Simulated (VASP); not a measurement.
Set up this calculation in VASP 6.6.1, as the native input.

```yaml
Task: relaxation of cell and atoms
Functional: PBE
Potentials_or_basis: VASP PAW PBE potentials, release 64 (Sn_d, Ge_d)
Cutoff: 500 eV
k_mesh: 6 × 6 × 3
Occupations: gaussian, width 0.2 eV
Spin: no spin polarisation
Dipole_correction: no
Further_INCAR_settings: ALGO = Normal; EDIFF = 1e-07; IBRION = 2; EDIFFG = -0.08; NSW = 36; ISIF = 3
```

The structure of Sn2Ge lies in POSCAR:

```
Sn2Ge
1.0
    3.9336322500      0.0000000000      0.0000000000
   -1.9668161300      3.4066254600      0.0000000000
    0.0000000000      0.0000000000      6.0759123400
Sn Ge
2 1
Direct
    0.6666666700      0.3333333300      0.7926609100
    0.6666666700      0.3333333300      0.2073390900
    0.0000000000      0.0000000000      0.0000000000
```

The cell was generated, and may not be a known phase.

One way to write it, as run:

INCAR

```
PREC = Accurate
ENCUT = 500
EDIFF = 1E-7
ISMEAR = 0
SIGMA = 0.2
LREAL = F
LASPH = T
NELM = 120
ALGO = Normal
ISIF = 3
LWAVE = F
LCHARG = F
GGA = PE
IBRION = 2
NSW = 36
EDIFFG = -0.08
GGA_COMPAT = F
NELMIN = 4
```

KPOINTS

```
Automatic mesh
0
Gamma
  6 6 3
```

Potentials or basis: VASP PAW PBE potentials, release 64 (Sn_d, Ge_d).

Run with:

```sh
$ cat potpaw_PBE.64/Sn_d/POTCAR potpaw_PBE.64/Ge_d/POTCAR > POTCAR
$ mpirun -np 1 vasp_std > vasp.out
```

Results of the run:

The relaxed volume is 31.11 Å³/atom and the relaxed cell is a = 4.053 Å, b = 4.053 Å, c = 6.561 Å, α = 90.00°, β = 90.00°, γ = 120.00°. The space group after relaxing (to 0.1 Å) is P-6m2 (No. 187). The energy gained by relaxing is 722.9 meV/atom and the ionic steps are 14. The pressure after relaxing is 0.0 GPa and the largest force after relaxing is 0.014 eV/Å. The band gap on the k mesh is zero (bands 21 and 22 overlap by 1.86 eV).

Caveat: spin-orbit coupling is left out, which moves the levels of the heavy elements.

It took 5.6 min on 1 thread of Intel Xeon 8481C, with other jobs on the host, peak memory 0.21 GiB.
